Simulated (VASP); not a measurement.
Write the native input for VASP 6.6.1 that does the following.

| Item | Value |
| --- | --- |
| Task | single point |
| Functional | PBE |
| Potentials or basis | VASP PAW PBE potentials, release 64 (La, O, F) |
| Cutoff | 520 eV |
| k mesh | 6 × 6 × 6 |
| Occupations | gaussian, width 0.1 eV |
| Spin | no spin polarisation |
| Dipole correction | no |
| Further INCAR settings | ALGO = Normal; EDIFF = 1e-06; NBANDS = 26 |

The structure of LaO2F2 lies in POSCAR:

```
LaO2F2
1.0
    1.7622660400     -6.5707421300      0.0000000000
    1.7622660400      6.5707421300      0.0000000000
    0.0000000000      0.0000000000      3.3793264300
La O F
1 2 2
Direct
    0.0000000000      0.0000000000      0.0000000000
    0.6373427400      0.3626572600      0.5000000000
    0.3626572600      0.6373427400      0.5000000000
    0.7966622600      0.2033377400      0.0000000000
    0.2033377400      0.7966622600      0.0000000000
```

The cell was generated, and may not be a known phase.

One way to write it, as run:

INCAR

```
ALGO = Normal
EDIFF = 1E-6
ENCUT = 520
GGA = PE
ISIF = 2
ISMEAR = 0
LASPH = True
LCHARG = True
LELF = True
LREAL = False
LVHAR = True
LWAVE = False
NBANDS = 26
NELM = 100
PREC = Accurate
SIGMA = 0.1
```

KPOINTS

```
k-points
0
Gamma
  6 6 6
```

Potentials or basis: VASP PAW PBE potentials, release 64 (La, O, F).

Command:

```sh
$ cat potpaw_PBE.64/La/POTCAR potpaw_PBE.64/O/POTCAR potpaw_PBE.64/F/POTCAR > POTCAR
$ mpirun -np 1 vasp_std > vasp.out
```

Results of the run:

The pressure is -12.9 GPa and the largest force is 3.099 eV/Å. The band gap on the k mesh is zero (an odd number of electrons rules out a gap without spin polarisation).

Caveat: the stress differs along the axes, from -35 to -1 GPa; spin-orbit coupling is left out, which moves the levels of the heavy elements; an odd number of electrons without spin polarisation forces a metal; a magnetic or distorted state may lie lower.

Run time: 120 s on 1 thread of Intel(R) Xeon(R) 6975P-C (Granite Rapids) (shared host), peak memory 0.34 GiB.
